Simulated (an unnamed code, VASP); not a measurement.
## ZrS2 in VASP and in the unnamed code

File INCAR:

```
PREC = Accurate
ENCUT = 400
EDIFF = 1E-6
ISMEAR = 0
SIGMA = 0.05
LREAL = False
LASPH = True
NELM = 120
ALGO = Normal
ISIF = 2
LWAVE = False
LCHARG = False
LDIPOL = True
IDIPOL = 3
DIPOL = 0.5 0.5 0.392
GGA = PE
IVDW = 12
NBANDS = 33
GGA_COMPAT = False
NELMDL = -8
```

KPOINTS

```
Automatic mesh
0
Gamma
  9 9 1
```

The input POSCAR:

```
ZrS2
1.0
    3.6492441831      0.0000000000      0.0000000000
   -1.8246220916      3.1603381672      0.0000000000
    0.0000000000      0.0000000000     23.3346168787
Zr S
2 4
Direct
    0.0000000000      0.0000000000      0.2553568482
    0.3333333333      0.6666666667      0.5277979374
    0.3333333333      0.6666666667      0.3178671618
    0.6666666667      0.3333333333      0.1928465345
    0.6666666667      1.3333333333      0.5903082511
    1.0000000000      1.0000000000      0.4652876238
```

Input for the unnamed code:

```yaml
crystal:
  lattice:
    - [3.6492441831, 0.0, 0.0]
    - [-1.8246220916, 3.1603381672, 0.0]
    - [0.0, 0.0, 23.3346168787]
  atoms:
    - { symbol: Zr, position: [0.0, 0.0, 0.2553568482] }
    - { symbol: S, position: [0.3333333333, 0.6666666667, 0.3178671618] }
    - { symbol: S, position: [0.6666666667, 0.3333333333, 0.1928465345] }
    - { symbol: Zr, position: [0.3333333333, 0.6666666667, 0.5277979374] }
    - { symbol: S, position: [0.6666666667, 1.3333333333, 0.5903082511] }
    - { symbol: S, position: [1.0, 1.0, 0.4652876238] }
basis:
  ecutwfc: 420
kpoints:
  mp_grid: { grid: [9, 9, 1] }
hamiltonian:
  xc: pbe
  pseudopotentials: { kind: paw, paw: { folder: soft_1 } }
  dispersion: d3bj
scf:
  occupations: { method: gaussian, width: 0.05 }
output:
  forces: true
  eigenvalues: true
efield:
  axis: 3
  dipole_correction: true
  ramp_width: 0.04
```

Alike in both runs: task single point; functional PBE; dispersion D3(BJ); k mesh 9 × 9 × 1; occupations gaussian, width 0.05 eV; no spin polarisation.

|  | VASP | unnamed code |
| --- | --- | --- |
| version | VASP 6.6.1 | unnamed code |
| potentials or method | VASP PAW PBE potentials, release 64 (Zr_sv, S) | scalar-relativistic, plane waves, PAW |
| plane-wave cutoff (eV) | 400 | 420 |
| valence electrons in the cell | 48 | 48 |

|  | VASP | unnamed code | unnamed code less VASP |
| --- | --- | --- | --- |
| gap on the k mesh at the Fermi level (eV) | 1.04 | 1.04 | +0.003 |
| least direct gap on the mesh (eV) | 1.67 | 1.67 | -0.004 |
| rms of the force components (eV/Å) | 0.025 | 0.023 | -0.0017 |

Run times:

- unnamed code: 20 s of wall time on 1 thread of an Arm Neoverse N1, started by `dft run input.yaml --threads 1 --pin off --max-ram 3072MiB --backend cpu --events-out ev --progress --plain --runs-dir out`.

Each run was timed once on a host shared with other jobs, which can slow it. A run may also have computed things that aren't shown. The unnamed code was a development build. These times show the scale of the cost.
